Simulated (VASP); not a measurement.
An input for VASP 6.6.1 (TmO):

File INCAR:

```
PREC = Accurate ; ENCUT = 600
EDIFF = 1E-6 ; ISMEAR = 0
SIGMA = 0.2 ; LREAL = F
LASPH = T ; NELM = 200
ALGO = Normal ; ISIF = 2
LWAVE = F ; LCHARG = T
GGA = PE ; LELF = T
LVHAR = T ; NBANDS = 23
GGA_COMPAT = F ; LMAXMIX = 6
```

Contents of KPOINTS:

```
regular mesh
0
Gamma
  8 8 4
```

File POSCAR:

```
TmO
1.0
    0.0000874987      2.9069014363     -0.0002977758
    0.0005324948     -0.0002976773      2.9068452868
    5.8138335413      0.0001758435      0.0010781693
Tm O
2 2
Direct
    0.0000028899      0.0000030821      0.4999994943
   -0.0000020281     -0.0000010625     -0.0000003889
    0.4999998029      0.4999971860      0.2499996814
    0.4999993353      0.5000007944      0.7500012131
```

Potentials or basis: VASP PAW PBE potentials, release 64 (Tm_3, O), 4f in core.

Run with:

```bash
$ cat potpaw_PBE.64/Tm_3/POTCAR potpaw_PBE.64/O/POTCAR > POTCAR
$ mpirun -np 1 vasp_std > vasp.out
```

Q: Does this run start?

A: The run stopped without a result. It printed:

OUTCAR:

```text
PREC = Accurate
   ENCUT = 600
   EDIFF = 1E-6
   ISMEAR = 0
   LREAL = F
   LASPH = T
   NELM = 200
   ISIF = 2
   GGA = PE

[... 46 lines left out ...]
|     E        R     R  R     R  O     O  R     R     ###     ###     ###     |
|     E        R     R  R     R  O     O  R     R     ###     ###     ###     |
|     EEEEE    RRRRRR   RRRRRR   O     O  RRRRRR       #       #       #      |
|     E        R   R    R   R    O     O  R   R                               |
|     E        R    R   R    R   O     O  R    R      ###     ###     ###     |
|     EEEEEEE  R     R  R     R  OOOOOOO  R     R     ###     ###     ###     |
|                                                                             |
|     PRICELV: current lattice and primitive lattice are incommensurate       |
|     within SYMPREC.                                                         |
|                                                                             |
|       ---->  I REFUSE TO CONTINUE WITH THIS SICK JOB ... BYE!!! <----       |
|                                                                             |
 -----------------------------------------------------------------------------
```

On the terminal:

```text
POSCAR found type information on POSCAR TmO
 POSCAR found :  2 types and       4 ions
[... 18 lines left out ...]

1
```

Timing: the PBE single point behind this (4 atoms in its input) lasted 0.8 s of wall time on one MPI rank of Intel Xeon Platinum 8488C (Sapphire Rapids). The host was shared with other jobs.
